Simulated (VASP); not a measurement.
# PbSe (Fm-3m) in VASP: notebook, part 2 of 2

VASP 6.6.1. The steps go on from the part before.

## (3) Electric field gradients, LDA

Input file INCAR:

```
ALGO = Normal
EDIFF = 1E-8
ENCUT = 400
GGA = CA
GGA_COMPAT = False
ISIF = 2
ISMEAR = -1
LASPH = True
LCHARG = False
LEFG = True
LREAL = False
LWAVE = False
NBANDS = 94
NELM = 120
PREC = Accurate
SIGMA = 0.02
```

Input file KPOINTS:

```
k-points
0
Gamma
  3 3 3
```

Input file POSCAR:

```
PbSe
1.0
    0.0000000000      6.1213000000      6.1213000000
    6.1213000000      0.0000000000      6.1213000000
    6.1213000000      6.1213000000      0.0000000000
Pb Se
8 8
Direct
    0.0000000000      0.0000000000      0.0000000000
    0.0000000000      0.0000000000      0.5000000000
    0.0000000000      0.5000000000      0.0000000000
    0.0000000000      0.5000000000      0.5000000000
    0.5000000000      0.0000000000      0.0000000000
    0.5000000000      0.0000000000      0.5000000000
    0.5000000000      0.5000000000      0.0000000000
    0.5000000000      0.5000000000      0.5000000000
    0.2500000000      0.2500000000      0.2500000000
    0.2500000000      0.2500000000      0.7500000000
    0.2500000000      0.7500000000      0.2500000000
    0.2500000000      0.7500000000      0.7500000000
    0.7500000000      0.2500000000      0.2500000000
    0.7500000000      0.2500000000      0.7500000000
    0.7500000000      0.7500000000      0.2500000000
    0.7500000000      0.7500000000      0.7500000000
```

Potentials or basis: VASP PAW LDA potentials, release 64 (Pb_d, Se).

Run with:

```
cat potpaw_LDA.64/Pb_d/POTCAR potpaw_LDA.64/Se/POTCAR > POTCAR
mpirun -np 1 vasp_std > vasp.out
```

OUTCAR:

```text
EDIFF = 1E-8
   ENCUT = 400
   GGA = CA
   ISIF = 2
   ISMEAR = -1
   LASPH = True
   LREAL = False
   NELM = 120
   PREC = Accurate

 ion  position               nearest neighbor table
   1  0.000  0.000  0.000-  10 3.06  11 3.06  12 3.06  13 3.06  14 3.06  15 3.06
   2  0.000  0.000  0.500-   9 3.06  11 3.06  12 3.06  13 3.06  14 3.06  16 3.06
   3  0.000  0.500  0.000-   9 3.06  10 3.06  12 3.06  13 3.06  15 3.06  16 3.06
   4  0.000  0.500  0.500-   9 3.06  10 3.06  11 3.06  14 3.06  15 3.06  16 3.06
   5  0.500  0.000  0.000-   9 3.06  10 3.06  11 3.06  14 3.06  15 3.06  16 3.06
   6  0.500  0.000  0.500-   9 3.06  10 3.06  12 3.06  13 3.06  15 3.06  16 3.06
[... 8 lines left out ...]
  15  0.750  0.750  0.250-   1 3.06   3 3.06   4 3.06   5 3.06   6 3.06   8 3.06
  16  0.750  0.750  0.750-   2 3.06   3 3.06   4 3.06   5 3.06   6 3.06   7 3.06
[... 6 lines left out ...]
 A1 = (   0.0000000000,   6.1213000000,   6.1213000000)
 A2 = (   6.1213000000,   0.0000000000,   6.1213000000)
 A3 = (   6.1213000000,   6.1213000000,   0.0000000000)

Analysis of symmetry for initial positions (statically):
=====================================================================
 Subroutine PRICEL returns following result:

  LATTYP: Found a face centered cubic cell.
 ALAT       =     6.1213000000

  Lattice vectors:

 A1 = (   0.0000000000,   3.0606500000,   3.0606500000)
 A2 = (   3.0606500000,   0.0000000000,   3.0606500000)
 A3 = (   3.0606500000,   3.0606500000,   0.0000000000)

   8 primitive cells build up your supercell.

 Routine SETGRP: Setting up the symmetry group for a
 face centered cubic supercell.

 Subroutine GETGRP returns: Found 48 space group operations
 (whereof 48 operations were pure point group operations)
 out of a pool of 48 trial point group operations.

The static configuration has the point symmetry O_h .

Analysis of symmetry for dynamics (positions and initial velocities):
=====================================================================
 Subroutine PRICEL returns following result:

  LATTYP: Found a face centered cubic cell.
 ALAT       =     6.1213000000

  Lattice vectors:

 A1 = (   0.0000000000,   3.0606500000,   3.0606500000)
 A2 = (   3.0606500000,   0.0000000000,   3.0606500000)
 A3 = (   3.0606500000,   3.0606500000,   0.0000000000)

   8 primitive cells build up your supercell.

 Routine SETGRP: Setting up the symmetry group for a
 face centered cubic supercell.

 Subroutine GETGRP returns: Found 48 space group operations
 (whereof 48 operations were pure point group operations)
 out of a pool of 48 trial point group operations.

The dynamic configuration has the point symmetry O_h .

 Subroutine INISYM returns: Found 48 space group operations
 (whereof 48 operations are pure point group operations),
 and found     8 'primitive' translations

----------------------------------------------------------------------------------------

                                     Primitive cell

  volume of cell :      57.3418

  direct lattice vectors                    reciprocal lattice vectors
[... 97 lines left out ...]
 non-spin polarized calculation
  energy-cutoff  :      400.00
  volume of cell :      458.73
 maximum number of plane-waves:      8363
   NGX = 29   NGY = 29   NGZ = 29

 number of electron     160.0000072 magnetization

 Free energy of the ion-electron system (eV)
  ---------------------------------------------------
  ext. energy  EPLUGINS =         0.00000000
  ---------------------------------------------------
  free energy    TOTEN  =       -75.59067980 eV

  energy without entropy =      -75.58968201  energy(sigma->0) =      -75.59018090

 E-fermi :   4.9884     XC(G=0):  -9.8462

 val. band max:        4.9066828161   @ k =   0.0000   0.0000   0.0000
 cond. band min:       5.0701310089   @ k =   0.0000   0.0000   0.0000
 fundamental gap:      0.1634481928
 Fermi energy:         4.9884069003

 k-point     1 :       0.0000    0.0000    0.0000
  band No.  band energies     occupation
      1     -12.0004      2.00000
      2     -12.0004      2.00000
      3     -12.0004      2.00000
      4     -11.8939      2.00000
      5     -11.8939      2.00000
      6     -11.8939      2.00000
[... 369 lines left out ...]
     91       8.4872      0.00000
     92       8.4915      0.00000
 [bands above 92 left out]

------------------------ aborting loop because EDIFF is reached ----------------------------------------

  FORCE on cell =-STRESS in cart. coord.  units (eV):
  Direction    XX          YY          ZZ          XY          YZ          ZX
  --------------------------------------------------------------------------------------
  -------------------------------------------------------------------------------------
  Total       -5.9573557     -5.9573557     -5.9573557      0.0000000      0.0000000     -0.0000000
  in kB      -20.8066962    -20.8066962    -20.8066962      0.0000000      0.0000000     -0.0000000
  external PRESSURE =     -20.8066962 kB  Pullay stress =       0.0000000 kB

 VOLUME and BASIS-vectors are now :
 -----------------------------------------------------------------------------
  energy-cutoff  :      400.00
  volume of cell :      458.73
      direct lattice vectors                 reciprocal lattice vectors
     0.000000000  6.121300000  6.121300000    -0.081681996  0.081681996  0.081681996
     6.121300000  0.000000000  6.121300000     0.081681996 -0.081681996  0.081681996
     6.121300000  6.121300000  0.000000000     0.081681996  0.081681996 -0.081681996

 POSITION                                       TOTAL-FORCE (eV/Angst)
 -----------------------------------------------------------------------------------
      0.00000      0.00000      0.00000        -0.000000     -0.000000      0.000000
      3.06065      3.06065      0.00000         0.000000     -0.000000      0.000000
      3.06065      0.00000      3.06065        -0.000000     -0.000000      0.000000
      6.12130      3.06065      3.06065        -0.000000     -0.000000      0.000000
      0.00000      3.06065      3.06065        -0.000000      0.000000     -0.000000
      3.06065      6.12130      3.06065        -0.000000      0.000000     -0.000000
[... 8 lines left out ...]
      6.12130      6.12130      9.18195         0.000000      0.000000     -0.000000
      9.18195      9.18195      9.18195         0.000000      0.000000     -0.000000
 -----------------------------------------------------------------------------------
    total drift:                                0.000000      0.000000      0.000000

  FREE ENERGIE OF THE ION-ELECTRON SYSTEM (eV)
  ---------------------------------------------------
  free  energy   TOTEN  =       -75.5906797972 eV

  energy  without entropy=      -75.5896820067  energy(sigma->0) =      -75.59018090

 Electric field gradients (V/A^2)
---------------------------------------------------------------------
 ion       V_xx      V_yy      V_zz      V_xy      V_xz      V_yz
---------------------------------------------------------------------
   1      -0.000    -0.000    -0.000     0.001     0.001     0.001
   2      -0.000    -0.000    -0.000     0.001     0.001     0.001
   3      -0.000    -0.000    -0.000     0.001     0.001     0.001
   4      -0.000    -0.000    -0.000     0.001     0.001     0.001
   5      -0.000     0.000    -0.000     0.001     0.001     0.001
   6       0.000    -0.000    -0.000     0.001     0.001     0.001
[... 8 lines left out ...]
  15       0.000    -0.000    -0.000     0.000     0.000     0.000
  16       0.000    -0.000    -0.000     0.000     0.000     0.000
---------------------------------------------------------------------

 Electric field gradients after diagonalization (V/A^2)
 (convention: |V_zz| > |V_xx| > |V_yy|)
----------------------------------------------------------------------
 ion       V_xx      V_yy      V_zz     asymmetry (V_yy - V_xx)/ V_zz
----------------------------------------------------------------------
   1      -0.001    -0.001     0.002       0.000
   2      -0.001    -0.001     0.002       0.000
   3      -0.001    -0.001     0.002       0.000
   4      -0.001    -0.001     0.002       0.000
   5      -0.001    -0.001     0.002       0.000
   6      -0.001    -0.001     0.002       0.000
[... 8 lines left out ...]
  15      -0.000    -0.000     0.000       0.000
  16      -0.000    -0.000     0.000       0.000
----------------------------------------------------------------------

           NMR quadrupolar parameters

 Cq : quadrupolar parameter    Cq=e*Q*V_zz/h
 eta: asymmetry parameters     (V_yy - V_xx)/ V_zz
 Q  : nuclear electric quadrupole moment in mb (millibarn)
----------------------------------------------------------------------
 ion       Cq(MHz)       eta       Q (mb)
----------------------------------------------------------------------
   1       0.000       0.000       1.000
   2       0.000       0.000       1.000
   3       0.000       0.000       1.000
   4       0.000       0.000       1.000
   5       0.000       0.000       1.000
   6       0.000       0.000       1.000
[... 8 lines left out ...]
  15       0.000       0.000       1.000
  16       0.000       0.000       1.000
----------------------------------------------------------------------
```

Wall time 3.6 min (1 thread of Intel Xeon 8259CL, shared host); peak memory 0.35 GiB.

What came out:

| Property | Result |
| --- | --- |
| Free energy | -75.5907 eV |
| Pressure | -2.1 GPa |
| Largest electric field gradient by atom | under 0.05 V/Å² on every atom |

Caveat: this odd mesh misses L, so gap, dielectric constants and Born charges aren't listed; spin-orbit coupling is left out, which moves the levels of the heavy elements.

## (4) Electric field gradients, PBEsol

Input file INCAR:

```
SYSTEM = PbSe
PREC = Accurate
ENCUT = 400
EDIFF = 1E-8
ISMEAR = -1
SIGMA = 0.02
LREAL = .False.
LASPH = .True.
NELM = 120
ALGO = Normal
ISIF = 2
LWAVE = .False.
LCHARG = .False.
GGA = PS
LEFG = .True.
NBANDS = 94
GGA_COMPAT = .False.
```

Input file KPOINTS:

```
Automatic mesh
0
Gamma
  3 3 3
  0 0 0
```

POSCAR is that of step 3.

Potentials or basis: VASP PAW PBE potentials, release 64 (Pb_d, Se).

Run with:

```
cat potpaw_PBE.64/Pb_d/POTCAR potpaw_PBE.64/Se/POTCAR > POTCAR
mpirun -np 1 vasp_std > vasp.out
```

OUTCAR:

```text
SYSTEM = PbSe
   PREC = Accurate
   ENCUT = 400
   EDIFF = 1E-8
   ISMEAR = -1
   LREAL = .False.
   LASPH = .True.
   NELM = 120
   ISIF = 2
   GGA = PS

 ion  position               nearest neighbor table
   1  0.000  0.000  0.000-  10 3.06  11 3.06  12 3.06  13 3.06  14 3.06  15 3.06
   2  0.000  0.000  0.500-   9 3.06  11 3.06  12 3.06  13 3.06  14 3.06  16 3.06
   3  0.000  0.500  0.000-   9 3.06  10 3.06  12 3.06  13 3.06  15 3.06  16 3.06
   4  0.000  0.500  0.500-   9 3.06  10 3.06  11 3.06  14 3.06  15 3.06  16 3.06
   5  0.500  0.000  0.000-   9 3.06  10 3.06  11 3.06  14 3.06  15 3.06  16 3.06
   6  0.500  0.000  0.500-   9 3.06  10 3.06  12 3.06  13 3.06  15 3.06  16 3.06
[... 8 lines left out ...]
  15  0.750  0.750  0.250-   1 3.06   3 3.06   4 3.06   5 3.06   6 3.06   8 3.06
  16  0.750  0.750  0.750-   2 3.06   3 3.06   4 3.06   5 3.06   6 3.06   7 3.06
[... 6 lines left out ...]
 A1 = (   0.0000000000,   6.1213000000,   6.1213000000)
 A2 = (   6.1213000000,   0.0000000000,   6.1213000000)
 A3 = (   6.1213000000,   6.1213000000,   0.0000000000)

Analysis of symmetry for initial positions (statically):
=====================================================================
 Subroutine PRICEL returns following result:

  LATTYP: Found a face centered cubic cell.
 ALAT       =     6.1213000000

  Lattice vectors:

 A1 = (   0.0000000000,   3.0606500000,   3.0606500000)
 A2 = (   3.0606500000,   0.0000000000,   3.0606500000)
 A3 = (   3.0606500000,   3.0606500000,   0.0000000000)

   8 primitive cells build up your supercell.

 Routine SETGRP: Setting up the symmetry group for a
 face centered cubic supercell.

[... 553 lines left out ...]
 -----------------------------------------------------------------------------
  energy-cutoff  :      400.00
  volume of cell :      458.73
      direct lattice vectors                 reciprocal lattice vectors
     0.000000000  6.121300000  6.121300000    -0.081681996  0.081681996  0.081681996
     6.121300000  0.000000000  6.121300000     0.081681996 -0.081681996  0.081681996
     6.121300000  6.121300000  0.000000000     0.081681996  0.081681996 -0.081681996

 POSITION                                       TOTAL-FORCE (eV/Angst)
 -----------------------------------------------------------------------------------
      0.00000      0.00000      0.00000        -0.000000     -0.000000      0.000000
      3.06065      3.06065      0.00000         0.000000     -0.000000      0.000000
      3.06065      0.00000      3.06065         0.000000     -0.000000      0.000000
      6.12130      3.06065      3.06065         0.000000      0.000000     -0.000000
      0.00000      3.06065      3.06065        -0.000000     -0.000000     -0.000000
      3.06065      6.12130      3.06065         0.000000     -0.000000      0.000000
[... 8 lines left out ...]
      6.12130      6.12130      9.18195         0.000000      0.000000     -0.000000
      9.18195      9.18195      9.18195         0.000000      0.000000     -0.000000
 -----------------------------------------------------------------------------------
    total drift:                                0.000000      0.000000      0.000000

  FREE ENERGIE OF THE ION-ELECTRON SYSTEM (eV)
  ---------------------------------------------------
  free  energy   TOTEN  =       -71.3598429373 eV

  energy  without entropy=      -71.3594066409  energy(sigma->0) =      -71.35962479

 Electric field gradients (V/A^2)
---------------------------------------------------------------------
 ion       V_xx      V_yy      V_zz      V_xy      V_xz      V_yz
---------------------------------------------------------------------
   1      -0.000     0.000     0.000     0.001     0.001     0.001
   2      -0.000     0.000     0.000     0.001     0.001     0.001
   3      -0.000     0.000     0.000     0.001     0.001     0.001
   4      -0.000     0.000     0.000     0.001     0.001     0.001
   5      -0.000     0.000     0.000     0.001     0.001     0.001
   6      -0.000     0.000     0.000     0.001     0.001     0.001
[... 8 lines left out ...]
  15       0.000     0.000     0.000     0.000     0.000     0.000
  16      -0.000     0.000     0.000     0.000     0.000     0.000
---------------------------------------------------------------------

 Electric field gradients after diagonalization (V/A^2)
 (convention: |V_zz| > |V_xx| > |V_yy|)
----------------------------------------------------------------------
 ion       V_xx      V_yy      V_zz     asymmetry (V_yy - V_xx)/ V_zz
----------------------------------------------------------------------
   1      -0.001    -0.001     0.002       0.000
   2      -0.001    -0.001     0.002       0.000
   3      -0.001    -0.001     0.002       0.000
   4      -0.001    -0.001     0.002       0.000
   5      -0.001    -0.001     0.002       0.000
   6      -0.001    -0.001     0.002       0.000
[... 8 lines left out ...]
  15      -0.000    -0.000     0.001       0.000
  16      -0.000    -0.000     0.001       0.000
----------------------------------------------------------------------

           NMR quadrupolar parameters

 Cq : quadrupolar parameter    Cq=e*Q*V_zz/h
 eta: asymmetry parameters     (V_yy - V_xx)/ V_zz
 Q  : nuclear electric quadrupole moment in mb (millibarn)
----------------------------------------------------------------------
 ion       Cq(MHz)       eta       Q (mb)
----------------------------------------------------------------------
   1       0.000       0.000       1.000
   2       0.000       0.000       1.000
   3       0.000       0.000       1.000
   4       0.000       0.000       1.000
   5       0.000       0.000       1.000
   6       0.000       0.000       1.000
[... 8 lines left out ...]
  15       0.000       0.000       1.000
  16       0.000       0.000       1.000
----------------------------------------------------------------------
```

stdout:

```text
POSCAR found type information on POSCAR PbSe
 POSCAR found :  2 types and      16 ions
 scaLAPACK will be used
 -----------------------------------------------------------------------------
|                                                                             |
|                                                                             |
|     You enforced a specific xc type in the INCAR file but a different       |
|     I HOPE YOU KNOW WHAT YOU ARE DOING!                                     |
|                                                                             |
 -----------------------------------------------------------------------------

 LDA part: xc-table for (Slater+PW92), standard interpolation
 POSCAR, INCAR and KPOINTS ok, starting setup
 FFT: planning ... GRIDC
 FFT: planning ... GRID_SOFT
 FFT: planning ... GRID
 WAVECAR not read
 entering main loop
ion   1

ion   2

ion   3

ion   4

ion   5

ion   6

ion   7

ion   8

ion   9

ion  10

ion  11

ion  12

ion  13

ion  14

ion  15

ion  16
```

Run time: 4.5 min. Hardware: 1 thread of Intel Xeon 8259CL, shared host; peak memory 0.43 GiB.

What came out:

```yaml
Free_energy: -71.3598 eV
Pressure: -0.6 GPa
Largest_electric_field_gradient_by_atom: under 0.05 V/Å² on every atom
```

Caveat: this odd mesh misses L, so gap, dielectric constants and Born charges aren't listed; the PAW data sets were made with another functional, which shifts forces and pressure a little; spin-orbit coupling is left out, which moves the levels of the heavy elements.
